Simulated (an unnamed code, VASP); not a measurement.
## TaN: VASP beside the unnamed code

```
Ta N
1.0
     0.00000    2.17476    2.17476
     2.17476    0.00000    2.17476
     2.17476    2.17476    0.00000
Ta N
1 1
Direct
  0.00000 0.00000 0.00000
  0.50000 0.50000 0.50000
```

Alike in both runs: functional LDA; k mesh 8 × 8 × 8; occupations gaussian, width 0.1 eV; no spin polarisation.

The unnamed code relaxed the structure, and its values are those at the end. VASP's run is a single point on that final structure, the one shown.

|  | VASP | unnamed code |
| --- | --- | --- |
| version | VASP 6.6.1 | unnamed code |
| potentials or method | VASP PAW LDA potentials, release 64 (Ta_pv, N), cutoff 600 eV | scalar-relativistic, plane waves, PAW |
| valence electrons in the cell | 16 | 18 |

```csv
,VASP,unnamed code,unnamed code less VASP
gap on the k mesh at the Fermi level (eV),none,none,-
pressure (GPa),1.9,-0.3,-2.22
```

LDA's correlation is that of Perdew and Zunger in VASP and of Perdew and Wang (1992) in the unnamed code. A gap of «none» marks a metal or a gap that the smearing closes. VASP's potentials hold 16 valence electrons a cell and the unnamed code's 18, so a difference there can come from the potentials and not from the codes.

Neither program's run includes spin-orbit coupling.

Cost of the runs:

- unnamed code: 1.4 s of wall time on 2 threads of an AMD EPYC 7R13 (Zen 3), started by `dft run input.yaml --threads 2 --pin off --max-ram 22528MiB --backend cpu --events-out ev --progress --plain --runs-dir out`.

Each time is that of a single run on a host shared with other jobs, which can slow it. The unnamed code's time covers its whole relaxation, of 4 steps. The unnamed code was a development build.
